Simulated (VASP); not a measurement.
TaS2, 3 atoms in the cell. The cell holds a slab with vacuum, 3 atoms: a = 3.306 Å, b = 3.306 Å, c = 25.920 Å, α = 90.00°, β = 90.00°, γ = 120.00°. 

```yaml
Program: VASP 6.6.1
Task: single point
Functional: PBE
Dispersion: D4
Potentials_or_basis: VASP PAW PBE potentials, release 64 (S, Ta_pv)
Cutoff: 400 eV
k_mesh: 12 × 12 × 1
Occupations: gaussian, width 0.04 eV
Spin: no spin polarisation
Dipole_correction: yes
Further_INCAR_settings: ALGO = Normal; EDIFF = 1e-06; NBANDS = 18; NELMDL = -8
```

Potentials or basis: VASP PAW PBE potentials, release 64 (S, Ta_pv).

The run is started by

```bash
$ cat potpaw_PBE.64/S/POTCAR potpaw_PBE.64/Ta_pv/POTCAR > POTCAR
$ mpirun -np 1 vasp_std > vasp.out
```

Hardware: 1 thread of Intel Xeon 8481C (shared host).

Problem. Estimate the wall time of this run.

Solution. Wall time 83 s on 1 thread of Intel Xeon 8481C, on a shared host, peak memory 0.32 GiB. Counts: scf iterations 25, k points 19.
